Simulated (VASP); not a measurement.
## Sn3Te: single point with PBEsol

The system is Sn3Te.

```
Te Sn
1.0
     5.91760    0.00000    0.00000
     0.00000    5.91760    0.00000
     0.00000    0.00000    5.91760
Te Sn
1 3
Direct
  0.00000 0.00000 0.00000
  0.50000 0.00000 0.00000
  0.00000 0.00000 0.50000
  0.00000 0.50000 0.00000
```

```json
{
 "Program": "VASP 6.6.1",
 "Task": "single point",
 "Functional": "PBEsol",
 "Potentials or basis": "VASP PAW PBE potentials, release 64 (Te, Sn_d)",
 "Cutoff": "500 eV",
 "k mesh": "5 × 5 × 5",
 "Occupations": "fermi-dirac, width 0.05 eV",
 "Spin": "no spin polarisation"
}
```

```yaml
Pressure: -0.2 GPa
Band_gap_on_the_k_mesh: zero (bands 24 and 25 overlap by 1.81 eV)
```

Levels at points of the mesh, in eV from the Fermi level:
| k point | band 20 | band 21 | band 22 | band 23 | band 24 | band 25 | band 26 | band 27 |
| --- | --- | --- | --- | --- | --- | --- | --- | --- |
| (0.00, 0.00, 0.00) | -4.74 | -4.74 | -4.74 | 0.85 | 0.85 | 0.85 | 1.02 | 1.02 |

Wall time 74 s on 1 thread of Intel(R) Xeon(R) Processor (Emerald Rapids), on a shared host, peak memory 0.33 GiB.

Caveat: the PAW data sets were made with another functional, which shifts forces and pressure a little; spin-orbit coupling is left out, which moves the levels of the heavy elements.
